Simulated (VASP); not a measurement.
A run of VASP 6.6.1 is set up as follows.

Contents of INCAR:

```
  PREC = Accurate
  ENCUT = 520
  EDIFF = 1E-6
  ISMEAR = -1
  SIGMA = 0.1
  LREAL = False
  LASPH = True
  NELM = 80
  ALGO = Normal
  ISIF = 2
  LWAVE = False
  LCHARG = True
  GGA = PE
  LELF = True
  LVHAR = True
  NBANDS = 13
```

KPOINTS

```
regular mesh
0
Gamma
  15 15 8
```

Contents of POSCAR:

```
Te
1.0
    3.1145461776      0.0000000000      0.0000000000
   -1.5572730888      2.6972761110      0.0000000000
    0.0000000000      0.0000000000      4.6464185153
Te
2
Direct
    0.3333333333      0.6666666667      0.2500000000
    0.6666666667      0.3333333333      0.7500000000
```

Potentials or basis: VASP PAW PBE potentials, release 64 (Te).

Run with:

```sh
$ cat potpaw_PBE.64/Te/POTCAR > POTCAR
$ mpirun -np 1 vasp_std > vasp.out
```

Predict the band gap on the k mesh.

zero (bands 6 and 7 overlap by 7.32 eV).

Predict the pressure.

50.0 GPa.

Stress tensor (GPa, compression positive):
```
49.97  0.00  0.00
 0.00 49.97  0.00
 0.00  0.00 50.06
```

Caveat: the cell stands under pressure; spin-orbit coupling is left out, which moves the levels of the heavy elements.

Cost: the PBE single point behind this (2 atoms in its input) took 41 s of wall time on one MPI rank of Intel Xeon 6975P-C (Granite Rapids). The host was shared, so the time is rough.
